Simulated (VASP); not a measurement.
ScSi2, 3 atoms in the cell. The structure is hexagonal, space group P6/mmm (No. 191). Conventional cell: a = 3.919 Å, b = 3.919 Å, c = 3.375 Å, α = 90.00°, β = 90.00°, γ = 120.00°. Within 3.7 Å of Sc (site symmetry 6/mmm) lie 12 Si at 2.82 Å and 2 Sc at 3.37 Å. Si (site symmetry -6m2) has 3 Si at 2.26 Å and 6 Sc at 2.82 Å within 3.0 Å. 

```yaml
Program: VASP 6.6.1
Task: single point
Functional: RPBE
Dispersion: D4
Potentials_or_basis: VASP PAW PBE potentials, release 64 (Sc_sv, Si)
Cutoff: 500 eV
k_mesh: 8 × 8 × 6
Occupations: gaussian, width 0.05 eV
Spin: no spin polarisation
Dipole_correction: no
Further_INCAR_settings: ALGO = Normal; EDIFF = 1e-06; NBANDS = 16
```

Potentials or basis: VASP PAW PBE potentials, release 64 (Sc_sv, Si).

Command:

```console
$ cat potpaw_PBE.64/Sc_sv/POTCAR potpaw_PBE.64/Si/POTCAR > POTCAR
$ mpirun -np 1 vasp_std > vasp.out
```

Hardware: 1 thread of Intel Xeon 8481C, with other jobs on the host.

Q: Estimate the wall time of this run.

A: Run time: 29 s on 1 thread of Intel Xeon 8481C, on a shared host, peak memory 0.18 GiB. Counts: scf iterations 13, k points 40.
